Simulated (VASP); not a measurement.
# VSbS4 (F-43m) in VASP: further runs

Runs on VSbS4. Level: PBE. Tasks: relaxation of cell and atoms, single point.

Program: VASP 6.6.1. These are calculated values, not measurements. Logs are shortened: lines on timing, memory, paths and dates and some standing lists are left out, and cuts for length are marked.

### Step 1. The cell of the first run

It takes space group F-43m (No. 216, cubic). The conventional cell has a = 7.923 Å, b = 7.923 Å, c = 7.923 Å, α = 90.00°, β = 90.00°, γ = 90.00°. Within 4.3 Å of V (site symmetry -43m) lie 12 S at 3.29 Å and 4 Sb at 3.43 Å. Within 4.3 Å of Sb (site symmetry -43m) lie 12 S at 3.28 Å and 4 V at 3.43 Å. Within 3.7 Å of S (site symmetry 3m) lie 6 S at 2.80 to 2.81 Å and 3 Sb at 3.28 Å and 3 V at 3.29 Å.

The cell was generated, and may not be a known phase.

### Step 2. Relaxation of cell and atoms, PBE, collinear spin, ferromagnetic start

File INCAR:

```
  PREC = Accurate
  ENCUT = 600
  EDIFF = 1E-6
  ISMEAR = 0
  SIGMA = 0.1
  LREAL = F
  LASPH = T
  NELM = 150
  ALGO = Normal
  ISIF = 3
  LWAVE = F
  LCHARG = F
  ISPIN = 2
  MAGMOM = 2 0 0 0 0 0
  LORBIT = 11
  LMAXMIX = 4
  GGA = PE
  IBRION = 2
  NSW = 90
  EDIFFG = -0.04
```

File KPOINTS:

```
regular mesh
0
Gamma
  4 4 4
```

File POSCAR:

```
VSbS4
1.0
    0.0000000000      3.9614882600      3.9614882600
    3.9614882600      0.0000000000      3.9614882600
    3.9614882600      3.9614882600      0.0000000000
V Sb S
1 1 4
Direct
    0.7500000000      0.7500000000      0.7500000000
    0.0000000000      0.0000000000      0.0000000000
    0.3748045600      0.3748045600      0.8755863300
    0.8755863300      0.3748045600      0.3748045600
    0.3748045600      0.3748045600      0.3748045600
    0.3748045600      0.8755863300      0.3748045600
```

Potentials or basis: VASP PAW PBE potentials, release 64 (V_sv, Sb, S).

Launch:

```bash
$ cat potpaw_PBE.64/V_sv/POTCAR potpaw_PBE.64/Sb/POTCAR potpaw_PBE.64/S/POTCAR > POTCAR
$ mpirun -np 1 vasp_std > vasp.out
```

OUTCAR:

```text
PREC = Accurate
   ENCUT = 600
   EDIFF = 1E-6
   ISMEAR = 0
   LREAL = F
   LASPH = T
   NELM = 150
   ISIF = 3
   ISPIN = 2
   LORBIT = 11
   GGA = PE
   IBRION = 2
   NSW = 90
   EDIFFG = -0.04

 ion  position               nearest neighbor table
   1  0.750  0.750  0.750-
   2  0.000  0.000  0.000-   4 3.28   6 3.28   3 3.28   4 3.28   3 3.28   6 3.28   5 3.28   5 3.28
                             5 3.28   6 3.28   4 3.28   3 3.28
   3  0.375  0.375  0.876-   2 3.28   2 3.28   2 3.28
   4  0.876  0.375  0.375-   2 3.28   2 3.28   2 3.28
   5  0.375  0.375  0.375-   2 3.28   2 3.28   2 3.28
   6  0.375  0.876  0.375-   2 3.28   2 3.28   2 3.28

  LATTYP: Found a face centered cubic cell.
 ALAT       =     7.9229765200

  Lattice vectors:

 A1 = (   0.0000000000,   3.9614882600,   3.9614882600)
 A2 = (   3.9614882600,   0.0000000000,   3.9614882600)
 A3 = (   3.9614882600,   3.9614882600,   0.0000000000)

Analysis of symmetry for initial positions (statically):
=====================================================================
 Subroutine PRICEL returns:
 Original cell was already a primitive cell.

 Routine SETGRP: Setting up the symmetry group for a
 face centered cubic supercell.

 Subroutine GETGRP returns: Found 24 space group operations
 (whereof 24 operations were pure point group operations)
 out of a pool of 48 trial point group operations.

The static configuration has the point symmetry T_d .

Analysis of symmetry for dynamics (positions and initial velocities):
=====================================================================
 Subroutine PRICEL returns:
 Original cell was already a primitive cell.

 Routine SETGRP: Setting up the symmetry group for a
 face centered cubic supercell.

 Subroutine GETGRP returns: Found 24 space group operations
 (whereof 24 operations were pure point group operations)
 out of a pool of 48 trial point group operations.

The dynamic configuration has the point symmetry T_d .

Analysis of structural, dynamic, and magnetic symmetry:
=====================================================================
 Subroutine PRICEL returns:
 Original cell was already a primitive cell.

 Routine SETGRP: Setting up the symmetry group for a
 face centered cubic supercell.

 Subroutine GETGRP returns: Found 24 space group operations
 (whereof 24 operations were pure point group operations)
 out of a pool of 48 trial point group operations.

The overall configuration has the point symmetry T_d .

 Subroutine INISYM returns: Found 24 space group operations
 (whereof 24 operations are pure point group operations),
[... 110 lines left out ...]
  Thomas-Fermi vector in A             =   2.276837
   LORBIT       =     11    0 simple, 1 ext, 2 COOP (PROOUT), +10 PAW based schemes
   GGA     = PE    functional components
   LHFCALC =     F    Hartree Fock is set to
   AEXX    =    0.0000 exact exchange contribution
   IVDW    =     0    specifies the selected vdW correction
   LEPSILON=     F    determine dielectric tensor
   LRPA    =     F    only Hartree local field effects (RPA)
 conjugate gradient relaxation of ions
 spin polarized calculation
 Gauss-broadening in eV      SIGMA  =   0.10
  energy-cutoff  :      600.00
  volume of cell :      124.34
 maximum number of plane-waves:      4184
 NGX is ok and might be reduce to    48

--------------------------------------- Ionic step        1  -------------------------------------------

 number of electron      41.9999996 magnetization       0.0000949

 number of electron      41.9999996 magnetization      -0.0001713

 Free energy of the ion-electron system (eV)
  ---------------------------------------------------
  ext. energy  EPLUGINS =         0.00000000
  ---------------------------------------------------
  free energy    TOTEN  =       -22.64399830 eV

  energy without entropy =      -22.57788088  energy(sigma->0) =      -22.61093959

------------------------ aborting loop because EDIFF is reached ----------------------------------------

  FORCE on cell =-STRESS in cart. coord.  units (eV):
  Direction    XX          YY          ZZ          XY          YZ          ZX
  --------------------------------------------------------------------------------------
  -------------------------------------------------------------------------------------
  Total       -6.7307116     -6.7307116     -6.7307116     -0.0000000      0.0000000      0.0000000
  in kB      -86.7294212    -86.7294212    -86.7294212     -0.0000000      0.0000000      0.0000000
  external PRESSURE =     -86.7294212 kB  Pullay stress =       0.0000000 kB
[... 189 lines left out ...]
--------------------------------------- Ionic step        6  -------------------------------------------

 number of electron      42.0000001 magnetization      -0.0034121

 Free energy of the ion-electron system (eV)
  ---------------------------------------------------
  ext. energy  EPLUGINS =         0.00000000
  ---------------------------------------------------
  free energy    TOTEN  =       -23.24371650 eV

  energy without entropy =      -23.18844170  energy(sigma->0) =      -23.21607910

 E-fermi :   8.3404     XC(G=0): -11.0390

 val. band max:        8.3022009106   @ k =   0.2500   0.0000   0.0000
 cond. band min:       8.3618038401   @ k =  -0.2500   0.5000   0.2500
 fundamental gap:      0.0596029295
 Fermi energy:         8.3404164476

 spin component 1

 k-point     1 :       0.0000    0.0000    0.0000
  band No.  band energies     occupation
      1     -56.4578      1.00000
      2     -30.2962      1.00000
      3     -30.2962      1.00000
      4     -30.2962      1.00000
      5      -8.2933      1.00000
      6      -3.6045      1.00000
[... 221 lines left out ...]
     25       9.3224      0.00000
     26       9.4096      0.00000
 Fermi energy:         8.3404164476

 spin component 2

 k-point     1 :       0.0000    0.0000    0.0000
  band No.  band energies     occupation
      1     -56.4611      1.00000
      2     -30.2995      1.00000
      3     -30.2995      1.00000
      4     -30.2995      1.00000
      5      -8.2934      1.00000
      6      -3.6045      1.00000
[... 254 lines left out ...]
  FREE ENERGIE OF THE ION-ELECTRON SYSTEM (eV)
  ---------------------------------------------------
  free  energy   TOTEN  =       -23.2437165048 eV

  energy  without entropy=      -23.1884417015  energy(sigma->0) =      -23.21607910

 reached required accuracy - stopping structural energy minimisation

 total charge

# of ion       s       p       d       tot
------------------------------------------
    1        2.142   6.034   2.953  11.130
    2        1.265   0.975   0.046   2.286
    3        1.436   2.094   0.000   3.531
    4        1.436   2.094   0.000   3.531
    5        1.436   2.094   0.000   3.531
    6        1.436   2.094   0.000   3.531
--------------------------------------------------
tot          9.153  15.386   2.999  27.538

 magnetization (x)

# of ion       s       p       d       tot
------------------------------------------
    1       -0.000  -0.000  -0.006  -0.006
    2        0.000   0.000  -0.000   0.000
    3       -0.000   0.000   0.000   0.000
    4       -0.000   0.000   0.000   0.000
    5       -0.000   0.000   0.000   0.000
    6       -0.000   0.000   0.000   0.000
--------------------------------------------------
tot         -0.000   0.000  -0.006  -0.006
```

OSZICAR:

```text
N       E                     dE             d eps       ncg     rms          rms(c)
DAV:   1     0.334702163753E+03    0.33470E+03   -0.22047E+04   960   0.161E+03
DAV:   2     0.802825596588E+01   -0.32667E+03   -0.32054E+03   994   0.348E+02
[... 81 lines left out ...]
DAV:   2    -0.232518895285E+02   -0.11840E-01   -0.89300E-02  1096   0.128E+00    0.132E+00
DAV:   3    -0.232442060554E+02    0.76835E-02   -0.57459E-02  1124   0.813E-01    0.275E-01
DAV:   4    -0.232437141373E+02    0.49192E-03   -0.22273E-03  1010   0.207E-01    0.429E-02
DAV:   5    -0.232437098097E+02    0.43276E-05   -0.28909E-04  1050   0.747E-02    0.187E-02
DAV:   6    -0.232437129584E+02   -0.31486E-05   -0.32070E-05   934   0.268E-02    0.217E-02
DAV:   7    -0.232437155729E+02   -0.26146E-05   -0.56382E-06   856   0.971E-03    0.137E-02
DAV:   8    -0.232437165048E+02   -0.93187E-06   -0.19133E-06   474   0.559E-03
   6 F= -.23243717E+02 E0= -.23216079E+02  d E =-.690560E-02  mag=    -0.0004
```

Run time: 4.4 min. Hardware: 1 thread of AMD EPYC 9R45 (Zen 5), shared host; peak memory 0.42 GiB.

Results:

- Free energy: -23.2437 eV
- Relaxed volume: 17.62 Å³/atom
- Relaxed cell: a = 5.308 Å, b = 5.308 Å, c = 5.308 Å, α = 60.00°, β = 60.00°, γ = 60.00°
- Space group after relaxing (to 0.1 Å): F-43m (No. 216)
- Energy gained by relaxing: 100.0 meV/atom
- Ionic steps: 6
- Pressure after relaxing: -0.2 GPa
- Band gap on the k mesh: zero (filled and empty bands overlap)
- Net moment: 0.00 μB per cell
- Valence electrons inside the program's atomic spheres: V 11.13; Sb 2.29; S 3.53

Forces on the atoms (eV/Å):
```
V    0.000  0.000  0.000
Sb   0.000  0.000  0.000
S   -0.001 -0.001  0.001
S    0.001 -0.001 -0.001
S    0.001  0.001  0.001
S   -0.001  0.001 -0.001
```

Step by step:
| step | energy change (eV) | largest force (eV/Å) | pressure (GPa) | volume (Å³) |
| --- | --- | --- | --- | --- |
| 1 | 0.0000 | 0.1413 | -8.67 | 124.34 |
| 2 | -0.5929 | 0.1817 | 0.20 | 105.22 |
| 3 | -0.5931 | 0.1809 | 0.08 | 105.44 |
| 4 | -0.5928 | 0.1798 | -0.18 | 105.80 |
| 5 | -0.5976 | 0.0982 | -0.19 | 105.77 |
| 6 | -0.5997 | 0.0025 | -0.17 | 105.73 |

Final structure:
```yaml
crystal:
  lattice:
    - [0.00000, 3.75315, 3.75315]
    - [3.75315, 0.00000, 3.75315]
    - [3.75315, 3.75315, 0.00000]
  atoms:
    - { symbol: V, position: [0.75000, 0.75000, 0.75000] }
    - { symbol: Sb, position: [0.00000, 0.00000, 0.00000] }
    - { symbol: S, position: [0.37673, 0.37673, 0.86980] }
    - { symbol: S, position: [0.86980, 0.37673, 0.37673] }
    - { symbol: S, position: [0.37673, 0.37673, 0.37673] }
    - { symbol: S, position: [0.37673, 0.86980, 0.37673] }
```

Levels at points of the mesh, in eV from the Fermi level:
Spin up:
| k point | band 18 | band 19 | band 20 | band 21 | band 22 | band 23 | band 24 | band 25 |
| --- | --- | --- | --- | --- | --- | --- | --- | --- |
| (0.00, 0.00, 0.00) | -1.31 | 0.65 | 0.65 | 0.65 | 0.69 | 0.69 | 1.00 | 1.00 |
| (0.50, 0.00, 0.00) | -2.80 | -0.11 | -0.04 | -0.04 | 0.22 | 0.48 | 0.48 | 1.08 |
| (0.50, 0.50, 0.00) | -2.70 | -2.01 | -0.55 | -0.55 | -0.34 | 0.29 | 0.93 | 1.38 |
Spin down:
```csv
k point,band 19,band 20,band 21,band 22,band 23,band 24
"(0.00, 0.00, 0.00)",0.65,0.65,0.65,0.68,0.68,1.00
"(0.50, 0.00, 0.00)",-0.12,-0.04,-0.04,0.22,0.47,0.47
"(0.50, 0.50, 0.00)",-2.01,-0.55,-0.55,-0.34,0.29,0.93
```

Caveat: the moments typed at the start vanished in this run; spin-orbit coupling is left out, which moves the levels of the heavy elements.

### Step 3. Single point, PBE, collinear spin, ferromagnetic start

This run uses another cell than the first one, of 18.14 Å³/atom.

File INCAR:

```
  ALGO = Normal
  EDIFF = 1E-6
  ENCUT = 520
  GGA = PE
  ISIF = 2
  ISMEAR = 0
  ISPIN = 2
  LASPH = True
  LCHARG = False
  LMAXMIX = 4
  LORBIT = 11
  LREAL = False
  LWAVE = False
  MAGMOM = 2.99 0 0 0 0 0
  NBANDS = 34
  NELM = 150
  PREC = Accurate
  SIGMA = 0.1
```

File KPOINTS:

```
k-points
0
Gamma
  8 8 8
```

File POSCAR:

```
VSbS4
1.0
    0.0000000000      3.7896383539      3.7896383539
    3.7896383539      0.0000000000      3.7896383539
    3.7896383539      3.7896383539      0.0000000000
V Sb S
1 1 4
Direct
    0.2500000000      0.2500000000      0.2500000000
    0.0000000000      0.0000000000      0.0000000000
    0.6227093218      0.6227093218      0.6227093218
    0.6227093218      0.6227093218      0.1318720345
    0.6227093218      0.1318720345      0.6227093218
    0.1318720345      0.6227093218      0.6227093218
```

Potentials or basis: VASP PAW PBE potentials, release 64 (V_sv, Sb, S).

Launch:

```bash
$ cat potpaw_PBE.64/V_sv/POTCAR potpaw_PBE.64/Sb/POTCAR potpaw_PBE.64/S/POTCAR > POTCAR
$ mpirun -np 1 vasp_std > vasp.out
```

OUTCAR:

```text
EDIFF = 1E-6
   ENCUT = 520
   GGA = PE
   ISIF = 2
   ISMEAR = 0
   ISPIN = 2
   LASPH = True
   LORBIT = 11
   LREAL = False
   NELM = 150
   PREC = Accurate

 ion  position               nearest neighbor table
   1  0.250  0.250  0.250-   2 3.28   2 3.28   2 3.28   2 3.28
   2  0.000  0.000  0.000-   5 3.15   6 3.15   4 3.15   6 3.15   4 3.15   5 3.15   3 3.15   3 3.15
                             3 3.15   4 3.15   5 3.15   6 3.15   1 3.28   1 3.28   1 3.28   1 3.28
   3  0.623  0.623  0.623-   4 2.63   5 2.63   6 2.63   6 2.73   5 2.73   4 2.73   2 3.15   2 3.15
                             2 3.15
   4  0.623  0.623  0.132-   3 2.63   5 2.63   6 2.63   5 2.73   6 2.73   3 2.73   2 3.15   2 3.15
                             2 3.15
   5  0.623  0.132  0.623-   3 2.63   4 2.63   6 2.63   6 2.73   4 2.73   3 2.73   2 3.15   2 3.15
                             2 3.15
   6  0.132  0.623  0.623-   3 2.63   4 2.63   5 2.63   5 2.73   4 2.73   3 2.73   2 3.15   2 3.15
                             2 3.15

  LATTYP: Found a face centered cubic cell.
 ALAT       =     7.5792767078

  Lattice vectors:

 A1 = (   0.0000000000,   3.7896383539,   3.7896383539)
 A2 = (   3.7896383539,   0.0000000000,   3.7896383539)
 A3 = (   3.7896383539,   3.7896383539,   0.0000000000)

Analysis of symmetry for initial positions (statically):
[... 1948 lines left out ...]
  external PRESSURE =      -1.1859954 kB  Pullay stress =       0.0000000 kB

 VOLUME and BASIS-vectors are now :
 -----------------------------------------------------------------------------
  energy-cutoff  :      520.00
  volume of cell :      108.85
      direct lattice vectors                 reciprocal lattice vectors
     0.000000000  3.789638354  3.789638354    -0.131938711  0.131938711  0.131938711
     3.789638354  0.000000000  3.789638354     0.131938711 -0.131938711  0.131938711
     3.789638354  3.789638354  0.000000000     0.131938711  0.131938711 -0.131938711

 POSITION                                       TOTAL-FORCE (eV/Angst)
 -----------------------------------------------------------------------------------
      1.89482      1.89482      1.89482         0.000000      0.000000      0.000000
      0.00000      0.00000      0.00000         0.000000      0.000000      0.000000
      4.71969      4.71969      4.71969        -0.010605     -0.010605     -0.010605
      2.85959      2.85959      4.71969         0.010605      0.010605     -0.010605
      2.85959      4.71969      2.85959         0.010605     -0.010605      0.010605
      4.71969      2.85959      2.85959        -0.010605      0.010605      0.010605
 -----------------------------------------------------------------------------------
    total drift:                                0.000000      0.000000      0.000000

  FREE ENERGIE OF THE ION-ELECTRON SYSTEM (eV)
  ---------------------------------------------------
  free  energy   TOTEN  =       -24.0573300122 eV

  energy  without entropy=      -24.0275522031  energy(sigma->0) =      -24.04244111

 total charge

# of ion       s       p       d       tot
------------------------------------------
    1        2.134   6.031   3.023  11.188
    2        1.273   0.968   0.041   2.282
    3        1.437   2.087   0.000   3.524
    4        1.437   2.087   0.000   3.524
    5        1.437   2.087   0.000   3.524
    6        1.437   2.087   0.000   3.524
--------------------------------------------------
tot          9.155  15.348   3.064  27.567

 magnetization (x)

# of ion       s       p       d       tot
------------------------------------------
    1        0.024   0.013   2.512   2.549
    2       -0.000  -0.093   0.003  -0.091
    3       -0.000  -0.031   0.000  -0.031
    4       -0.000  -0.031   0.000  -0.031
    5       -0.000  -0.031   0.000  -0.031
    6       -0.000  -0.031   0.000  -0.031
--------------------------------------------------
tot          0.022  -0.204   2.515   2.333
```

OSZICAR:

```text
N       E                     dE             d eps       ncg     rms          rms(c)
DAV:   1     0.300487065810E+03    0.30049E+03   -0.20115E+04  4408   0.111E+03
DAV:   2    -0.289351437899E+01   -0.30338E+03   -0.28669E+03  4568   0.275E+02
DAV:   3    -0.269139350921E+02   -0.24020E+02   -0.22906E+02  4816   0.736E+01
[... 11 lines left out ...]
DAV:  15    -0.240573103588E+02   -0.61592E-03   -0.14225E-03  4640   0.182E-01    0.187E-01
DAV:  16    -0.240571881559E+02    0.12220E-03   -0.26207E-04  4396   0.656E-02    0.139E-01
DAV:  17    -0.240573319203E+02   -0.14376E-03   -0.19046E-04  4806   0.756E-02    0.187E-02
DAV:  18    -0.240573305262E+02    0.13942E-05   -0.64820E-06  3836   0.135E-02    0.839E-03
DAV:  19    -0.240573295255E+02    0.10007E-05   -0.92520E-07  2712   0.423E-03    0.648E-03
DAV:  20    -0.240573300122E+02   -0.48670E-06   -0.65528E-07  2582   0.385E-03
   1 F= -.24057330E+02 E0= -.24042441E+02  d E =-.297778E-01  mag=     2.5713
```

Wall time 2.3 min (1 thread of AMD EPYC 9R45 (Zen 5), shared host); peak memory 0.36 GiB.

What came out:

| Quantity | Value |
| --- | --- |
| Free energy | -24.0573 eV |
| Pressure | -0.1 GPa |
| Largest force | 0.018 eV/Å |
| Net moment | 2.57 μB per cell |
| Site moments | V +2.55; Sb -0.09; S -0.03 μB |
| Valence electrons inside the program's atomic spheres | V 11.19; Sb 2.28; S 3.52 |

Forces in eV/Å, atoms in the order of the input:
```
V    0.000  0.000  0.000
Sb   0.000  0.000  0.000
S   -0.011 -0.011 -0.011
S    0.011  0.011 -0.011
S    0.011 -0.011  0.011
S   -0.011  0.011  0.011
```

Caveat: spin-orbit coupling is left out, which moves the levels of the heavy elements.

The gap in the log of VASP goes by the Fermi energy; the results here count the filled bands.